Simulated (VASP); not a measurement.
# Hf4B3 (Cmmm) in VASP: single point with PBE

Aim: the single point of Hf4B3 with PBE.

Everything below comes from runs of VASP 6.6.1. Logs are shortened: lines on timing, memory, paths and dates and some standing lists are left out, and cuts for length are marked.

### Step 1. The cell of the first run

Symmetry: Cmmm, No. 65, orthorhombic system. The conventional cell has a = 6.172 Å, b = 6.215 Å, c = 6.121 Å, α = 90.00°, β = 90.00°, γ = 90.00°. Within 3.1 Å of Hf (site symmetry m) lie 5 B at 2.22 to 2.73 Å and 5 Hf at 2.97 to 3.09 Å. B (site symmetry 2mm) has 1 B at 1.60 Å within 2.1 Å. B (site symmetry mmm) has 2 B at 1.60 Å within 2.1 Å.

The cell was generated, and may not be a known phase.

### Step 2. Single point, PBE

File INCAR:

```
ALGO = Normal
EDIFF = 1E-6
ENCUT = 500
GGA = PE
GGA_COMPAT = F
ISIF = 2
ISMEAR = 0
LASPH = T
LCHARG = F
LREAL = F
LWAVE = F
NBANDS = 34
NELM = 120
PREC = Accurate
SIGMA = 0.2
```

File KPOINTS:

```
k-points
0
Gamma
  4 4 3
```

File POSCAR:

```
Hf4B3
1.0
    3.0861861165     -3.1074179640      0.0000000000
    3.0861861165      3.1074179640      0.0000000000
    0.0000000000      0.0000000000      6.1206226141
Hf B
4 3
Direct
    0.2386675636      0.7613324364      0.2527671846
    0.7613324364      0.2386675636      0.2527671846
    0.7613324364      0.2386675636      0.7472328154
    0.2386675636      0.7613324364      0.7472328154
    0.7584885190      0.7584885190      0.5000000000
    0.2415114810      0.2415114810      0.5000000000
    0.5000000000      0.5000000000      0.5000000000
```

Potentials or basis: VASP PAW PBE potentials, release 64 (Hf_pv, B).

Command:

```console
cat potpaw_PBE.64/Hf_pv/POTCAR potpaw_PBE.64/B/POTCAR > POTCAR
mpirun -np 1 vasp_std > vasp.out
```

OUTCAR:

```text
EDIFF = 1E-6
   ENCUT = 500
   GGA = PE
   ISIF = 2
   ISMEAR = 0
   LASPH = T
   LREAL = F
   NELM = 120
   PREC = Accurate

 ion  position               nearest neighbor table
   1  0.239  0.761  0.253-   7 2.22   6 2.59   5 2.59   5 2.73   6 2.73   2 2.97   4 3.03   2 3.09
                             2 3.09   4 3.09   2 3.25
   2  0.761  0.239  0.253-   7 2.22   6 2.59   5 2.59   5 2.73   6 2.73   1 2.97   3 3.03   1 3.09
                             1 3.09   3 3.09   1 3.25
   3  0.761  0.239  0.747-   7 2.22   6 2.59   5 2.59   5 2.73   6 2.73   4 2.97   2 3.03   4 3.09
                             4 3.09   2 3.09   4 3.25
   4  0.239  0.761  0.747-   7 2.22   6 2.59   5 2.59   5 2.73   6 2.73   3 2.97   1 3.03   3 3.09
                             3 3.09   1 3.09   3 3.25
   5  0.758  0.758  0.500-   7 1.60   2 2.59   3 2.59   4 2.59   1 2.59   2 2.73   3 2.73   1 2.73
                             4 2.73
   6  0.242  0.242  0.500-   7 1.60   2 2.59   3 2.59   4 2.59   1 2.59   3 2.73   1 2.73   4 2.73
                             2 2.73
   7  0.500  0.500  0.500-   5 1.60   6 1.60   3 2.22   4 2.22   1 2.22   2 2.22

  LATTYP: Found a base centered orthorhombic cell.
 ALAT       =     6.1723722330
 B/A-ratio  =     1.0068796394
 C/A-ratio  =     0.9916159271

  Lattice vectors:

 A1 = (   3.0861861165,  -3.1074179640,   0.0000000000)
 A2 = (   3.0861861165,   3.1074179640,   0.0000000000)
 A3 = (   0.0000000000,   0.0000000000,   6.1206226141)

Analysis of symmetry for initial positions (statically):
=====================================================================
 Subroutine PRICEL returns:
 Original cell was already a primitive cell.

 Routine SETGRP: Setting up the symmetry group for a
 base centered orthorhombic supercell.

 Subroutine GETGRP returns: Found  8 space group operations
 (whereof  8 operations were pure point group operations)
 out of a pool of  8 trial point group operations.

The static configuration has the point symmetry D_2h.

Analysis of symmetry for dynamics (positions and initial velocities):
=====================================================================
 Subroutine PRICEL returns:
 Original cell was already a primitive cell.

 Routine SETGRP: Setting up the symmetry group for a
 base centered orthorhombic supercell.

 Subroutine GETGRP returns: Found  8 space group operations
 (whereof  8 operations were pure point group operations)
 out of a pool of  8 trial point group operations.

The dynamic configuration has the point symmetry D_2h.

 Subroutine INISYM returns: Found  8 space group operations
 (whereof  8 operations are pure point group operations),
 and found     1 'primitive' translations

----------------------------------------------------------------------------------------

                                     Primitive cell

  volume of cell :     117.3944

  direct lattice vectors                    reciprocal lattice vectors
     3.086186116 -3.107417964  0.000000000     0.162012264 -0.160905294  0.000000000
     3.086186116  3.107417964  0.000000000     0.162012264  0.160905294  0.000000000
     0.000000000  0.000000000  6.120622614     0.000000000  0.000000000  0.163382071

  length of vectors
     4.379565178  4.379565178  6.120622614     0.228338536  0.228338536  0.163382071

  position of ions in fractional coordinates (direct lattice)
     0.238667564  0.761332436  0.252767185
     0.761332436  0.238667564  0.252767185
     0.761332436  0.238667564  0.747232815
     0.238667564  0.761332436  0.747232815
     0.758488519  0.758488519  0.500000000
     0.241511481  0.241511481  0.500000000
     0.500000000  0.500000000  0.500000000

  ion indices of the primitive-cell ions
   primitive index   ion index
                 1           1
                 2           2
                 3           3
                 4           4
                 5           5
                 6           6
                 7           7

----------------------------------------------------------------------------------------

 KPOINTS: k-points

Automatic generation of k-mesh.
 Grid dimensions read from file:
 generate k-points for:    4    4    3

 Generating k-lattice:

  Cartesian coordinates                     Fractional coordinates (reciprocal lattice)
     0.040503066 -0.040226323  0.000000000     0.250000000 -0.000000000  0.000000000
     0.040503066  0.040226323  0.000000000    -0.000000000  0.250000000  0.000000000
     0.000000000  0.000000000  0.054460690     0.000000000  0.000000000  0.333333333

  Length of vectors
     0.057084634  0.057084634  0.054460690

  Shift w.r.t. Gamma in fractional coordinates (k-lattice)
     0.000000000  0.000000000  0.000000000

 Subroutine IBZKPT returns following result:
 ===========================================

 Found     14 irreducible k-points:

 Following reciprocal coordinates:
            Coordinates               Weight
  0.000000  0.000000  0.000000      1.000000
  0.250000  0.000000  0.000000      4.000000
  0.500000  0.000000  0.000000      2.000000
  0.250000  0.250000  0.000000      2.000000
  0.500000  0.250000  0.000000      4.000000
 -0.250000  0.250000  0.000000      2.000000
  0.500000  0.500000  0.000000      1.000000
  0.000000  0.000000  0.333333      2.000000
  0.250000  0.000000  0.333333      8.000000
  0.500000  0.000000  0.333333      4.000000
  0.250000  0.250000  0.333333      4.000000
  0.500000  0.250000  0.333333      8.000000
 -0.250000  0.250000  0.333333      4.000000
  0.500000  0.500000  0.333333      2.000000
   k-points           NKPTS =     14   k-points in BZ     NKDIM =     14   number of bands    NBANDS=     34
   number of dos      NEDOS =    301   number of ions     NIONS =      7
   total plane-waves  NPLWV =  49152
   dimension x,y,z NGX =    32 NGY =   32 NGZ =   48
   dimension x,y,z NGXF=    64 NGYF=   64 NGZF=   96
   ions per type =               4   3
   NGX,Y,Z   is equivalent  to a cutoff of  12.15, 12.15, 13.04 a.u.
   NGXF,Y,Z  is equivalent  to a cutoff of  24.29, 24.29, 26.08 a.u.
 SYSTEM =  unknown system
   PREC   = accura    normal or accurate (medium, high low for compatibility)
   ISTART =      0    job   : 0-new  1-cont  2-samecut
   ICHARG =      2    charge: 1-file 2-atom 10-const
   ISPIN  =      1    spin polarized calculation?
   LNONCOLLINEAR =      F non collinear calculations
   LSORBIT =      F    spin-orbit coupling
   LASPH  =      T    aspherical Exc in radial PAW
   ENCUT  =  500.0 eV  36.75 Ry    6.06 a.u.   7.98  7.98 11.16*2*pi/ulx,y,z
   NELM   =    120;   NELMIN=  2; NELMDL= -5     # of ELM steps
   EDIFF  = 0.1E-05   stopping-criterion for ELM
   LREAL  =      F    real-space projection
   EDIFFG = 0.1E-04   stopping-criterion for IOM
   NSW    =      0    number of steps for IOM
   IBRION =     -1    ionic relax: 0-MD 1-quasi-New 2-CG
   NFREE  =      0    steps in history (QN), initial steepest desc. (CG)
   ISIF   =      2    stress and relaxation
   ISYM   =      2    0-nonsym 1-usesym 2-fastsym
   POTIM  = 0.5000    time-step for ionic-motion
   TEBEG  =    0.0;   TEEND  =   0.0 temperature during run
   PSTRESS=    0.0 pullay stress
   NELECT =      49.0000    total number of electrons
   NUPDOWN=      -1.0000    fix difference up-down
   EMIN   =  10.00;   EMAX   =-10.00  energy-range for DOS
   EFERMI =   0.00;   METHOD = LEGACY
   ISMEAR =     0;   SIGMA  =   0.20  broadening in eV -4-tet -1-fermi 0-gaus
   EFERMI_NEDOS =   21; number of points for ismear=-14 and -15
   IALGO  =     38    algorithm
   IMIX   =      4    mixing-type and parameters
     AMIX     =   0.40;   BMIX     =  1.00
     AMIX_MAG =   1.60;   BMIX_MAG =  1.00
  volume/ion in A,a.u.               =      16.77       113.17
  Fermi-wavevector in a.u.,A,eV,Ry     =   1.223464  2.312011 20.366061  1.496863
  Thomas-Fermi vector in A             =   2.358574
   LORBIT       =      0    0 simple, 1 ext, 2 COOP (PROOUT), +10 PAW based schemes
   GGA     = PE    functional components
   LHFCALC =     F    Hartree Fock is set to
   AEXX    =    0.0000 exact exchange contribution
   IVDW    =     0    specifies the selected vdW correction
   LEPSILON=     F    determine dielectric tensor
   LRPA    =     F    only Hartree local field effects (RPA)
 non-spin polarized calculation
 Gauss-broadening in eV      SIGMA  =   0.20
  energy-cutoff  :      500.00
  volume of cell :      117.39
 maximum number of plane-waves:      3012
   NGX = 15   NGY = 15   NGZ = 23

 number of electron      49.0000000 magnetization

 Free energy of the ion-electron system (eV)
  ---------------------------------------------------
  ext. energy  EPLUGINS =         0.00000000
  ---------------------------------------------------
  free energy    TOTEN  =       -58.56877262 eV

  energy without entropy =      -58.51551751  energy(sigma->0) =      -58.54214506

 E-fermi :   4.4844     XC(G=0): -11.0146

 val. band max:        4.3882597920   @ k =   0.2500   0.2500   0.3333
 cond. band min:       4.5387295011   @ k =   0.5000   0.0000   0.0000
 fundamental gap:      0.1504697091
 Fermi energy:         4.4843698219

 k-point     1 :       0.0000    0.0000    0.0000
  band No.  band energies     occupation
      1     -26.4054      2.00000
      2     -26.3391      2.00000
      3     -26.2572      2.00000
      4     -26.2491      2.00000
      5     -26.2408      2.00000
      6     -26.1623      2.00000
[... 26 lines left out ...]
     33       9.4037      0.00000
     34       9.8459      0.00000

 k-point     2 :       0.2500    0.0000    0.0000
  band No.  band energies     occupation
      1     -26.3820      2.00000
      2     -26.2876      2.00000
      3     -26.2677      2.00000
      4     -26.2027      2.00000
      5     -26.1779      2.00000
      6     -26.1019      2.00000
[... 26 lines left out ...]
     33       8.3100      0.00000
     34       8.5802      0.00000

 k-point     3 :       0.5000    0.0000    0.0000
  band No.  band energies     occupation
      1     -26.3392      2.00000
      2     -26.3126      2.00000
      3     -26.1969      2.00000
      4     -26.1161      2.00000
      5     -26.0397      2.00000
      6     -26.0031      2.00000
[... 26 lines left out ...]
     33       7.5319      0.00000
     34       8.0269      0.00000

 k-point     4 :       0.2500    0.2500    0.0000
  band No.  band energies     occupation
      1     -26.3867      2.00000
      2     -26.3579      2.00000
      3     -26.2923      2.00000
      4     -26.2851      2.00000
      5     -26.0501      2.00000
      6     -25.9830      2.00000
[... 26 lines left out ...]
     33       8.5395      0.00000
     34       8.6697      0.00000

 k-point     5 :       0.5000    0.2500    0.0000
  band No.  band energies     occupation
      1     -26.3415      2.00000
      2     -26.3331      2.00000
      3     -26.3087      2.00000
      4     -26.2475      2.00000
      5     -26.2312      2.00000
      6     -26.1505      2.00000
[... 251 lines left out ...]
 k-point    12 :       0.5000    0.2500    0.3333
  band No.  band energies     occupation
      1     -26.3163      2.00000
      2     -26.2672      2.00000
      3     -26.2139      2.00000
      4     -26.1924      2.00000
      5     -26.1746      2.00000
      6     -26.1676      2.00000
[... 26 lines left out ...]
     33       7.6146      0.00000
     34       7.7980      0.00000

 k-point    13 :      -0.2500    0.2500    0.3333
  band No.  band energies     occupation
      1     -26.2624      2.00000
      2     -26.2226      2.00000
      3     -26.2186      2.00000
      4     -26.1827      2.00000
      5     -26.1491      2.00000
      6     -26.1380      2.00000
[... 26 lines left out ...]
     33       7.8226      0.00000
     34       8.3048      0.00000

 k-point    14 :       0.5000    0.5000    0.3333
  band No.  band energies     occupation
      1     -26.3969      2.00000
      2     -26.3465      2.00000
      3     -26.3013      2.00000
      4     -26.2554      2.00000
      5     -26.1851      2.00000
      6     -26.1797      2.00000
[... 26 lines left out ...]
     33       7.2381      0.00000
     34       7.7461      0.00000

------------------------ aborting loop because EDIFF is reached ----------------------------------------

  FORCE on cell =-STRESS in cart. coord.  units (eV):
  Direction    XX          YY          ZZ          XY          YZ          ZX
  --------------------------------------------------------------------------------------
  -------------------------------------------------------------------------------------
  Total       -0.2134226     -0.2280187     -0.2646085     -0.0000000      0.0000000      0.0000000
  in kB       -2.9127532     -3.1119581     -3.6113281     -0.0000000      0.0000000      0.0000000
  external PRESSURE =      -3.2120131 kB  Pullay stress =       0.0000000 kB

 VOLUME and BASIS-vectors are now :
 -----------------------------------------------------------------------------
  energy-cutoff  :      500.00
  volume of cell :      117.39
      direct lattice vectors                 reciprocal lattice vectors
     3.086186116 -3.107417964  0.000000000     0.162012264 -0.160905294  0.000000000
     3.086186116  3.107417964  0.000000000     0.162012264  0.160905294  0.000000000
     0.000000000  0.000000000  6.120622614     0.000000000  0.000000000  0.163382071

 POSITION                                       TOTAL-FORCE (eV/Angst)
 -----------------------------------------------------------------------------------
      3.08619      1.62414      1.54709         0.000000     -0.008626      0.041985
      3.08619     -1.62414      1.54709         0.000000      0.008626      0.041985
      3.08619     -1.62414      4.57353         0.000000      0.008626     -0.041985
      3.08619      1.62414      4.57353         0.000000     -0.008626     -0.041985
      4.68167      0.00000      3.06031        -0.011835     -0.000000     -0.000000
      1.49070      0.00000      3.06031         0.011835     -0.000000     -0.000000
      3.08619      0.00000      3.06031        -0.000000     -0.000000     -0.000000
 -----------------------------------------------------------------------------------
    total drift:                                0.000000     -0.000000      0.000000

  FREE ENERGIE OF THE ION-ELECTRON SYSTEM (eV)
  ---------------------------------------------------
  free  energy   TOTEN  =       -58.5687726194 eV

  energy  without entropy=      -58.5155175053  energy(sigma->0) =      -58.54214506
```

Wall time 73 s (1 thread of Intel Xeon 8481C, shared host); peak memory 0.23 GiB.

Results:

```yaml
Free_energy: -58.5688 eV
Pressure: -0.3 GPa
Largest_force: 0.043 eV/Å
Band_gap_on_the_k_mesh: zero (an odd number of electrons rules out a gap without spin polarisation)
```

Forces in eV/Å, atoms in the order of the input:
```
Hf   0.000 -0.009  0.042
Hf   0.000  0.009  0.042
Hf   0.000  0.009 -0.042
Hf   0.000 -0.009 -0.042
B   -0.012  0.000  0.000
B    0.012  0.000  0.000
B    0.000  0.000  0.000
```

Levels at points of the mesh, in eV from the Fermi level:
```csv
k point,band 22,band 23,band 24,band 25,band 26,band 27,band 28,band 29
"(0.00, 0.00, 0.00)",-1.52,-1.47,-1.15,-0.49,1.19,1.35,1.37,1.48
"(0.50, 0.00, 0.00)",-1.91,0.05,0.23,0.35,0.41,0.71,1.43,1.81
"(0.50, 0.50, 0.00)",-0.99,-0.94,-0.86,-0.58,0.34,0.46,0.55,1.84
```

Caveat: spin-orbit coupling is left out, which moves the levels of the heavy elements; an odd number of electrons without spin polarisation forces a metal; a magnetic or distorted state may lie lower.

The gap in the log of VASP goes by the Fermi energy; the results here count the filled bands.